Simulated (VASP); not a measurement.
A run of VASP 6.6.1 is set up as follows.

POSCAR

```
MnS
1.0
    0.0000000000      2.6122498900      2.6122498900
    2.6122498900      0.0000000000      2.6122498900
    2.6122498900      2.6122498900      0.0000000000
Mn S
1 1
Direct
    0.0000000000      0.0000000000      0.0000000000
    0.5000000000      0.5000000000      0.5000000000
```

INCAR.step1

```
PREC = Accurate
ENCUT = 550
ISMEAR = 0
SIGMA = 0.05
LREAL = F
LASPH = T
NELM = 200
ISPIN = 2
MAGMOM = 1.04 -0.01
LMAXMIX = 4
NBANDS = 20
GGA = PE
ALGO = Normal
EDIFF = 1E-5
LWAVE = T
LCHARG = F
GGA_COMPAT = F
```

INCAR.step2

```
PREC = Accurate
ENCUT = 550
EDIFF = 1E-6
ISMEAR = 0
SIGMA = 0.05
LREAL = F
LASPH = T
NELM = 200
ALGO = Normal
ISIF = 2
LWAVE = F
LCHARG = T
ISPIN = 2
MAGMOM = 1.04 -0.01
LORBIT = 11
LMAXMIX = 4
METAGGA = R2SCAN
LMIXTAU = T
LELF = T
LVHAR = T
NBANDS = 20
ISTART = 1
GGA_COMPAT = F
```

Contents of KPOINTS:

```
Automatic mesh
0
Gamma
  6 6 6
```

Potentials or basis: VASP PAW PBE potentials, release 64 (Mn_pv, S).

The run is started by

```bash
$ cat potpaw_PBE.64/Mn_pv/POTCAR potpaw_PBE.64/S/POTCAR > POTCAR
$ cp INCAR.step1 INCAR
$ mpirun -np 1 vasp_std > vasp.out
$ cp INCAR.step2 INCAR
$ mpirun -np 1 vasp_std > vasp.out
```

What does it give for the pressure?

-0.4 GPa.

Predict the net moment.

4.97 μB per cell.

Caveat: the PAW data sets were made with another functional, which shifts forces and pressure a little; a cell with one magnetic atom can't hold antiferromagnetic order, which such compounds often take.

Timing: the r2SCAN single point behind this (2 atoms in its input) took 2.5 min of wall time on one MPI rank of Intel Xeon 8481C. The host was shared with other jobs, which can slow a run.
